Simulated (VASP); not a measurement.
# SmTa3Cl2 (P-3m1) in VASP: further runs

SmTa3Cl2 is run at these levels: PBE; tasks: single point.

Program: VASP 6.6.1. These are calculated values, not measurements. Logs are shortened: lines on timing, memory, paths and dates and some standing lists are left out, and cuts for length are marked.

### Step 1. The cell of the first run

Symmetry: P-3m1, No. 164, trigonal system. Conventional cell: a = 4.613 Å, b = 4.613 Å, c = 7.838 Å, α = 90.00°, β = 90.00°, γ = 120.00°. Within 3.7 Å of Sm (site symmetry -3m) lie 6 Cl at 2.78 Å. Ta (site symmetry 3m) has 6 Ta at 2.74 to 2.98 Å and 4 Cl at 3.63 to 3.79 Å within 3.8 Å. Ta (site symmetry -3m) has 6 Ta at 2.74 Å within 3.6 Å. Cl (site symmetry 3m) has 3 Sm at 2.78 Å and 3 Cl at 3.10 Å and 4 Ta at 3.63 to 3.79 Å within 3.8 Å.

The cell was built from a structure type or drawn by symmetry, and may not be a known phase.

### Step 2. Single point, PBE

Input file INCAR:

```
PREC = Accurate
ENCUT = 500
EDIFF = 1E-6
ISMEAR = 0
SIGMA = 0.2
LREAL = F
LASPH = T
NELM = 200
ALGO = Normal
ISIF = 2
LWAVE = F
LCHARG = T
GGA = PE
LELF = T
LVHAR = T
NBANDS = 38
GGA_COMPAT = F
LMAXMIX = 6
```

Input file KPOINTS:

```
regular mesh
0
Gamma
  4 4 2
```

Input file POSCAR:

```
SmTa3Cl2
1.0
    4.6130579282      0.0000000028      0.0000000000
   -2.3065289665      3.9950253535      0.0000000000
    0.0000000000      0.0000000000      7.8379140724
Sm Ta Cl
1 3 2
Direct
    0.0000000000      0.0000000000      0.0000000000
    0.3333333333      0.6666666667      0.5846793012
    0.6666666667      0.3333333333      0.4153206988
    0.0000000000      0.0000000000      0.5000000000
    0.3333333333      0.6666666667      0.1009140410
    0.6666666667      0.3333333333      0.8990859590
```

Potentials or basis: VASP PAW PBE potentials, release 64 (Sm_3, Ta_pv, Cl), 4f in core.

Started as:

```bash
$ cat potpaw_PBE.64/Sm_3/POTCAR potpaw_PBE.64/Ta_pv/POTCAR potpaw_PBE.64/Cl/POTCAR > POTCAR
$ mpirun -np 1 vasp_std > vasp.out
```

OUTCAR:

```text
PREC = Accurate
   ENCUT = 500
   EDIFF = 1E-6
   ISMEAR = 0
   LREAL = F
   LASPH = T
   NELM = 200
   ISIF = 2
   GGA = PE

 ion  position               nearest neighbor table
   1  0.000  0.000  0.000-   5 2.78   6 2.78   5 2.78   6 2.78   6 2.78   5 2.78
   2  0.333  0.667  0.585-   4 2.74   4 2.74   4 2.74   3 2.98   3 2.98   3 2.98
   3  0.667  0.333  0.415-   4 2.74   4 2.74   4 2.74   2 2.98   2 2.98   2 2.98
   4  0.000  0.000  0.500-   2 2.74   3 2.74   2 2.74   3 2.74   3 2.74   2 2.74
   5  0.333  0.667  0.101-   1 2.78   1 2.78   1 2.78
   6  0.667  0.333  0.899-   1 2.78   1 2.78   1 2.78

  LATTYP: Found a hexagonal cell.
 ALAT       =     4.6130579282
 C/A-ratio  =     1.6990712439

  Lattice vectors:

 A1 = (   4.6130579282,   0.0000000028,   0.0000000000)
 A2 = (  -2.3065289665,   3.9950253535,   0.0000000000)
 A3 = (   0.0000000000,   0.0000000000,   7.8379140724)

Analysis of symmetry for initial positions (statically):
=====================================================================
 Subroutine PRICEL returns:
 Original cell was already a primitive cell.

 Routine SETGRP: Setting up the symmetry group for a
 hexagonal supercell.

 Subroutine GETGRP returns: Found 12 space group operations
 (whereof 12 operations were pure point group operations)
 out of a pool of 24 trial point group operations.

The static configuration has the point symmetry D_3d.

Analysis of symmetry for dynamics (positions and initial velocities):
=====================================================================
 Subroutine PRICEL returns:
 Original cell was already a primitive cell.

 Routine SETGRP: Setting up the symmetry group for a
 hexagonal supercell.

 Subroutine GETGRP returns: Found 12 space group operations
 (whereof 12 operations were pure point group operations)
 out of a pool of 24 trial point group operations.

The dynamic configuration has the point symmetry D_3d.

 Subroutine INISYM returns: Found 12 space group operations
 (whereof 12 operations are pure point group operations),
 and found     1 'primitive' translations

----------------------------------------------------------------------------------------

                                     Primitive cell

  volume of cell :     144.4471

  direct lattice vectors                    reciprocal lattice vectors
     4.613057928  0.000000003  0.000000000     0.216775947  0.125155651  0.000000000
    -2.306528967  3.995025353  0.000000000    -0.000000000  0.250311302  0.000000000
     0.000000000  0.000000000  7.837914072     0.000000000  0.000000000  0.127584966

  length of vectors
     4.613057928  4.613057928  7.837914072     0.250311302  0.250311302  0.127584966

  position of ions in fractional coordinates (direct lattice)
     0.000000000  0.000000000  0.000000000
     0.333333333  0.666666667  0.584679301
     0.666666667  0.333333333  0.415320699
     0.000000000  0.000000000  0.500000000
     0.333333333  0.666666667  0.100914041
     0.666666667  0.333333333  0.899085959

  ion indices of the primitive-cell ions
   primitive index   ion index
                 1           1
                 2           2
                 3           3
                 4           4
                 5           5
                 6           6

----------------------------------------------------------------------------------------

 KPOINTS: regular mesh

Automatic generation of k-mesh.
 Grid dimensions read from file:
 generate k-points for:    4    4    2

 Generating k-lattice:

  Cartesian coordinates                     Fractional coordinates (reciprocal lattice)
     0.054193987  0.031288913  0.000000000     0.250000000  0.000000000  0.000000000
    -0.000000000  0.062577826  0.000000000     0.000000000  0.250000000  0.000000000
     0.000000000  0.000000000  0.063792483     0.000000000  0.000000000  0.500000000

  Length of vectors
     0.062577826  0.062577826  0.063792483

  Shift w.r.t. Gamma in fractional coordinates (k-lattice)
     0.000000000  0.000000000  0.000000000

 Subroutine IBZKPT returns following result:
 ===========================================

 Found      8 irreducible k-points:

 Following reciprocal coordinates:
            Coordinates               Weight
  0.000000  0.000000  0.000000      1.000000
  0.250000 -0.000000  0.000000      6.000000
  0.500000 -0.000000  0.000000      3.000000
  0.250000  0.250000  0.000000      6.000000
  0.000000  0.000000  0.500000      1.000000
  0.250000 -0.000000  0.500000      6.000000
  0.500000 -0.000000  0.500000      3.000000
  0.250000  0.250000  0.500000      6.000000
   k-points           NKPTS =      8   k-points in BZ     NKDIM =      8   number of bands    NBANDS=     38
   number of dos      NEDOS =    301   number of ions     NIONS =      6
   total plane-waves  NPLWV =  77760
   dimension x,y,z NGX =    36 NGY =   36 NGZ =   60
   dimension x,y,z NGXF=    72 NGYF=   72 NGZF=  120
   ions per type =               1   3   2
   NGX,Y,Z   is equivalent  to a cutoff of  12.97, 12.97, 12.73 a.u.
   NGXF,Y,Z  is equivalent  to a cutoff of  25.95, 25.95, 25.45 a.u.
 SYSTEM =  unknown system
   PREC   = accura    normal or accurate (medium, high low for compatibility)
   ISTART =      0    job   : 0-new  1-cont  2-samecut
   ICHARG =      2    charge: 1-file 2-atom 10-const
   ISPIN  =      1    spin polarized calculation?
   LNONCOLLINEAR =      F non collinear calculations
   LSORBIT =      F    spin-orbit coupling
   LASPH  =      T    aspherical Exc in radial PAW
   ENCUT  =  500.0 eV  36.75 Ry    6.06 a.u.   8.41  8.41 14.29*2*pi/ulx,y,z
   NELM   =    200;   NELMIN=  2; NELMDL= -5     # of ELM steps
   EDIFF  = 0.1E-05   stopping-criterion for ELM
   LREAL  =      F    real-space projection
   EDIFFG = 0.1E-04   stopping-criterion for IOM
   NSW    =      0    number of steps for IOM
   IBRION =     -1    ionic relax: 0-MD 1-quasi-New 2-CG
   NFREE  =      0    steps in history (QN), initial steepest desc. (CG)
   ISIF   =      2    stress and relaxation
   ISYM   =      2    0-nonsym 1-usesym 2-fastsym
   POTIM  = 0.5000    time-step for ionic-motion
   TEBEG  =    0.0;   TEEND  =   0.0 temperature during run
   PSTRESS=    0.0 pullay stress
   NELECT =      58.0000    total number of electrons
   NUPDOWN=      -1.0000    fix difference up-down
   EMIN   =  10.00;   EMAX   =-10.00  energy-range for DOS
   EFERMI =   0.00;   METHOD = LEGACY
   ISMEAR =     0;   SIGMA  =   0.20  broadening in eV -4-tet -1-fermi 0-gaus
   EFERMI_NEDOS =   21; number of points for ismear=-14 and -15
   IALGO  =     38    algorithm
   IMIX   =      4    mixing-type and parameters
     AMIX     =   0.40;   BMIX     =  1.00
     AMIX_MAG =   1.60;   BMIX_MAG =  1.00
  volume/ion in A,a.u.               =      24.07       162.46
  Fermi-wavevector in a.u.,A,eV,Ry     =   1.207761  2.282338 19.846653  1.458688
  Thomas-Fermi vector in A             =   2.343390
   LORBIT       =      0    0 simple, 1 ext, 2 COOP (PROOUT), +10 PAW based schemes
   GGA     = PE    functional components
   LHFCALC =     F    Hartree Fock is set to
   AEXX    =    0.0000 exact exchange contribution
   IVDW    =     0    specifies the selected vdW correction
   LEPSILON=     F    determine dielectric tensor
   LRPA    =     F    only Hartree local field effects (RPA)
 non-spin polarized calculation
 Gauss-broadening in eV      SIGMA  =   0.20
  energy-cutoff  :      500.00
  volume of cell :      144.45
 maximum number of plane-waves:      3719
 NGX is ok and might be reduce to    36
   NGX = 17   NGY = 17   NGZ = 29

 number of electron      58.0000003 magnetization

 Free energy of the ion-electron system (eV)
  ---------------------------------------------------
  ext. energy  EPLUGINS =         0.00000000
  ---------------------------------------------------
  free energy    TOTEN  =       -43.21659078 eV

  energy without entropy =      -43.06938169  energy(sigma->0) =      -43.14298623

 E-fermi :   4.3157     XC(G=0): -10.2951

 val. band max:        4.3025579317   @ k =   0.2500   0.2500   0.5000
 cond. band min:       4.3872760939   @ k =   0.0000   0.0000   0.5000
 fundamental gap:      0.0847181622
 Fermi energy:         4.3156616493

 k-point     1 :       0.0000    0.0000    0.0000
  band No.  band energies     occupation
      1     -38.0116      2.00000
      2     -30.2332      2.00000
      3     -30.1426      2.00000
      4     -30.1292      2.00000
      5     -30.1292      2.00000
      6     -30.1097      2.00000
[... 30 lines left out ...]
     37       7.3492      0.00000
     38       7.3492      0.00000

 k-point     2 :       0.2500   -0.0000    0.0000
  band No.  band energies     occupation
      1     -38.0095      2.00000
      2     -30.3365      2.00000
      3     -30.3103      2.00000
      4     -30.2363      2.00000
      5     -30.0948      2.00000
      6     -29.8989      2.00000
[... 30 lines left out ...]
     37       7.1497      0.00000
     38       7.2479      0.00000

 k-point     3 :       0.5000   -0.0000    0.0000
  band No.  band energies     occupation
      1     -38.0073      2.00000
      2     -30.4251      2.00000
      3     -30.3336      2.00000
      4     -30.2424      2.00000
      5     -29.9770      2.00000
      6     -29.9379      2.00000
[... 30 lines left out ...]
     37       7.1405      0.00000
     38       7.3930      0.00000

 k-point     4 :       0.2500    0.2500    0.0000
  band No.  band energies     occupation
      1     -38.0073      2.00000
      2     -30.3939      2.00000
      3     -30.3416      2.00000
      4     -30.1924      2.00000
      5     -30.0705      2.00000
      6     -29.9013      2.00000
[... 30 lines left out ...]
     37       6.9592      0.00000
     38       7.2051      0.00000

 k-point     5 :       0.0000    0.0000    0.5000
  band No.  band energies     occupation
      1     -38.0116      2.00000
      2     -30.2331      2.00000
      3     -30.1425      2.00000
      4     -30.1292      2.00000
      5     -30.1292      2.00000
      6     -30.1097      2.00000
[... 30 lines left out ...]
     37       7.0647      0.00000
     38       7.0647      0.00000

 k-point     6 :       0.2500   -0.0000    0.5000
  band No.  band energies     occupation
      1     -38.0095      2.00000
      2     -30.3365      2.00000
      3     -30.3103      2.00000
      4     -30.2363      2.00000
      5     -30.0948      2.00000
      6     -29.8989      2.00000
[... 30 lines left out ...]
     37       7.1731      0.00000
     38       7.5904      0.00000

 k-point     7 :       0.5000   -0.0000    0.5000
  band No.  band energies     occupation
      1     -38.0073      2.00000
      2     -30.4251      2.00000
      3     -30.3336      2.00000
      4     -30.2424      2.00000
      5     -29.9771      2.00000
      6     -29.9379      2.00000
[... 30 lines left out ...]
     37       7.1339      0.00000
     38       7.5649      0.00000

 k-point     8 :       0.2500    0.2500    0.5000
  band No.  band energies     occupation
      1     -38.0073      2.00000
      2     -30.3939      2.00000
      3     -30.3416      2.00000
      4     -30.1924      2.00000
      5     -30.0706      2.00000
      6     -29.9013      2.00000
[... 30 lines left out ...]
     37       7.0553      0.00000
     38       7.1005      0.00000

------------------------ aborting loop because EDIFF is reached ----------------------------------------

  FORCE on cell =-STRESS in cart. coord.  units (eV):
  Direction    XX          YY          ZZ          XY          YZ          ZX
  --------------------------------------------------------------------------------------
  -------------------------------------------------------------------------------------
  Total       -0.1209541     -0.1209541     -0.4448916     -0.0000000      0.0000000      0.0000000
  in kB       -1.3415979     -1.3415979     -4.9346445     -0.0000000      0.0000000      0.0000000
  external PRESSURE =      -2.5392801 kB  Pullay stress =       0.0000000 kB

 VOLUME and BASIS-vectors are now :
 -----------------------------------------------------------------------------
  energy-cutoff  :      500.00
  volume of cell :      144.45
      direct lattice vectors                 reciprocal lattice vectors
     4.613057928  0.000000003  0.000000000     0.216775947  0.125155651  0.000000000
    -2.306528967  3.995025353  0.000000000    -0.000000000  0.250311302  0.000000000
     0.000000000  0.000000000  7.837914072     0.000000000  0.000000000  0.127584966

 POSITION                                       TOTAL-FORCE (eV/Angst)
 -----------------------------------------------------------------------------------
      0.00000      0.00000      0.00000        -0.000000      0.000000      0.000000
     -0.00000      2.66335      4.58267        -0.000000     -0.000000      0.013581
      2.30653      1.33168      3.25525        -0.000000      0.000000     -0.013581
      0.00000      0.00000      3.91896        -0.000000      0.000000      0.000000
     -0.00000      2.66335      0.79096         0.000000     -0.000000     -0.030615
      2.30653      1.33168      7.04696         0.000000      0.000000      0.030615
 -----------------------------------------------------------------------------------
    total drift:                                0.000000     -0.000000      0.000000

  FREE ENERGIE OF THE ION-ELECTRON SYSTEM (eV)
  ---------------------------------------------------
  free  energy   TOTEN  =       -43.2165907804 eV

  energy  without entropy=      -43.0693816862  energy(sigma->0) =      -43.14298623
```

It took 46 s on 1 thread of Intel Xeon Platinum 8259CL at 2.50GHz (Skylake/Cascade Lake), shared host; peak memory 0.27 GiB.

What came out:

| Quantity | Value |
| --- | --- |
| Free energy | -43.2166 eV |
| Pressure | -0.3 GPa |
| Largest force | 0.031 eV/Å |
| Band gap on the k mesh | zero (bands 29 and 30 overlap by 0.60 eV) |

Forces in eV/Å, atoms in the order of the input:
```
Sm   0.000  0.000  0.000
Ta   0.000  0.000  0.014
Ta   0.000  0.000 -0.014
Ta   0.000  0.000  0.000
Cl   0.000  0.000 -0.031
Cl   0.000  0.000  0.031
```

Levels at points of the mesh, in eV from the Fermi level:
```tsv
k point	band 25	band 26	band 27	band 28	band 29	band 30	band 31	band 32	band 33	band 34
(0.00, 0.00, 0.00)	-0.85	-0.82	-0.75	-0.75	-0.03	-0.03	0.85	1.18	1.18	1.48
(0.50, 0.00, 0.00)	-1.50	-1.34	-0.62	-0.60	-0.54	-0.47	0.45	1.11	1.52	1.73
(0.00, 0.00, 0.50)	-1.27	-0.80	-0.80	-0.20	0.07	0.07	0.31	0.62	0.62	1.85
(0.50, 0.00, 0.50)	-1.34	-1.22	-0.64	-0.44	-0.39	-0.24	0.42	0.98	1.10	1.20
```

Caveat: the k points lie up to 0.40 Å⁻¹ apart, too coarse for converged energies and pressures of a metal; spin-orbit coupling is left out, which moves the levels of the heavy elements; the 4f electrons are frozen in the core, so they carry no moment and show no levels; the run has no spin polarisation. Spin polarisation is off, so any magnetic state and its effect on volume and gap are missing.

### Step 3. Single point, PBE

This run uses another cell than the first one, of 21.76 Å³/atom.

Input file INCAR:

```
  PREC = Accurate
  ENCUT = 500
  EDIFF = 1E-6
  ISMEAR = 0
  SIGMA = 0.2
  LREAL = False
  LASPH = True
  NELM = 200
  ALGO = Normal
  ISIF = 2
  LWAVE = False
  LCHARG = False
  GGA = PE
  NBANDS = 38
  GGA_COMPAT = False
  LMAXMIX = 6
```

Input file KPOINTS:

```
Automatic mesh
0
Gamma
  4 4 3
```

Input file POSCAR:

```
SmTa3Cl2
1.0
    5.4343750470      0.0000000000      0.0000000000
   -2.7171875235      4.7063068444      0.0000000000
    0.0000000000      0.0000000000      5.1038587994
Sm Ta Cl
1 3 2
Direct
    0.0000000000      0.0000000000      0.5000000000
    0.5000000000      0.5000000000      0.0000000000
    0.0000000000      0.5000000000      0.0000000000
    0.5000000000      0.0000000000      0.0000000000
    0.6666666667      0.3333333333      0.5960287857
    0.3333333333      0.6666666667      0.4039712143
```

Potentials or basis: VASP PAW PBE potentials, release 64 (Sm_3, Ta_pv, Cl), 4f in core.

Started as:

```bash
$ cat potpaw_PBE.64/Sm_3/POTCAR potpaw_PBE.64/Ta_pv/POTCAR potpaw_PBE.64/Cl/POTCAR > POTCAR
$ mpirun -np 1 vasp_std > vasp.out
```

Run time: 40 s. Hardware: 1 thread of Intel Xeon Platinum 8259CL at 2.50GHz (Skylake/Cascade Lake), shared host; peak memory 0.25 GiB.

The run converged. Its results:

* Free energy: -41.8825 eV
* Pressure: 0.2 GPa
* Largest force: 0.030 eV/Å
* Band gap on the k mesh: zero (bands 29 and 30 overlap by 1.77 eV)

Forces in eV/Å, atoms in the order of the input:
```
Sm   0.000  0.000  0.000
Ta   0.000  0.000  0.000
Ta   0.000  0.000  0.000
Ta   0.000  0.000  0.000
Cl   0.000  0.000 -0.030
Cl   0.000  0.000  0.030
```

Stress tensor (GPa, compression positive):
```
0.11 0.00 0.00
0.00 0.11 0.00
0.00 0.00 0.48
```

Levels at points of the mesh, in eV from the Fermi level:
```csv
k point,band 25,band 26,band 27,band 28,band 29,band 30,band 31,band 32,band 33,band 34
"(0.00, 0.00, 0.00)",-2.41,-2.09,-2.09,-0.76,1.64,1.95,2.13,2.13,2.61,2.61
"(0.50, 0.00, 0.00)",-1.37,-0.94,-0.91,-0.43,-0.21,0.07,0.43,0.53,0.82,0.91
```

Caveat: the k points lie up to 0.41 Å⁻¹ apart, too coarse for converged energies and pressures of a metal; spin-orbit coupling is left out, which moves the levels of the heavy elements; the 4f electrons are frozen in the core, so they carry no moment and show no levels; the run has no spin polarisation. Spin polarisation is off, so any magnetic state and its effect on volume and gap are missing.

### Step 4. Single point, PBE

This run uses another cell than the first one, of 22.27 Å³/atom.

Input file INCAR:

```
PREC = Accurate
ENCUT = 500
EDIFF = 1E-6
ISMEAR = 0
SIGMA = 0.1
LREAL = False
LASPH = True
NELM = 200
ALGO = Normal
ISIF = 2
LWAVE = False
LCHARG = False
GGA = PE
NBANDS = 38
GGA_COMPAT = False
LMAXMIX = 6
```

Input file KPOINTS:

```
regular mesh
0
Gamma
  6 6 6
```

Input file POSCAR:

```
SmTa3Cl2
1.0
    4.8675969547      0.0000000000      0.0000000000
   -2.4337984773      4.2154626181      0.0000000000
    0.0000000000      0.0000000000      6.5126184863
Sm Ta Cl
1 3 2
Direct
    0.0000000000      0.0000000000      0.0000000000
    0.3333333333      0.6666666667      0.5559309575
    0.6666666667      0.3333333333      0.4440690425
    0.0000000000      0.0000000000      0.5000000000
    0.3333333333      0.6666666667     -0.0675634412
    0.6666666667      0.3333333333      1.0675634412
```

Started as:

```bash
$ cat potpaw_PBE.64/Sm_3/POTCAR potpaw_PBE.64/Ta_pv/POTCAR potpaw_PBE.64/Cl/POTCAR > POTCAR
$ mpirun -np 1 vasp_std > vasp.out
```

Wall time 74 s (1 thread of Intel Xeon 6975P-C (Granite Rapids), shared host); peak memory 0.33 GiB.

It converged, with:

| Property | Result |
| --- | --- |
| Free energy | -45.1109 eV |
| Pressure | 0.0 GPa |
| Largest force | 0.011 eV/Å |
| Band gap on the k mesh | zero (bands 29 and 30 overlap by 0.98 eV) |

Forces on the atoms (eV/Å):
```
Sm   0.000  0.000  0.000
Ta   0.000  0.000 -0.007
Ta   0.000  0.000  0.007
Ta   0.000  0.000  0.000
Cl   0.000  0.000  0.011
Cl   0.000  0.000 -0.011
```

Levels at points of the mesh, in eV from the Fermi level:
```
           k point  band 25  band 26  band 27  band 28  band 29  band 30  band 31  band 32  band 33  band 34
(0.00, 0.00, 0.00)    -1.19    -0.88    -0.88    -0.37     0.13     0.13     1.22     1.22     1.66     1.66
(0.50, 0.00, 0.00)    -1.88    -1.62    -0.75    -0.73    -0.60    -0.58     1.68     2.02     2.21     2.53
(0.00, 0.00, 0.50)    -1.17    -0.91    -0.91     0.40     0.40     0.52     0.52     0.57     2.01     2.01
(0.50, 0.00, 0.50)    -1.32    -1.06    -1.04    -0.67    -0.58     0.53     0.68     1.69     1.80     2.08
```

Caveat: spin-orbit coupling is left out, which moves the levels of the heavy elements; the 4f electrons are frozen in the core, so they carry no moment and show no levels; the run has no spin polarisation.

[end of part 1 of 2]
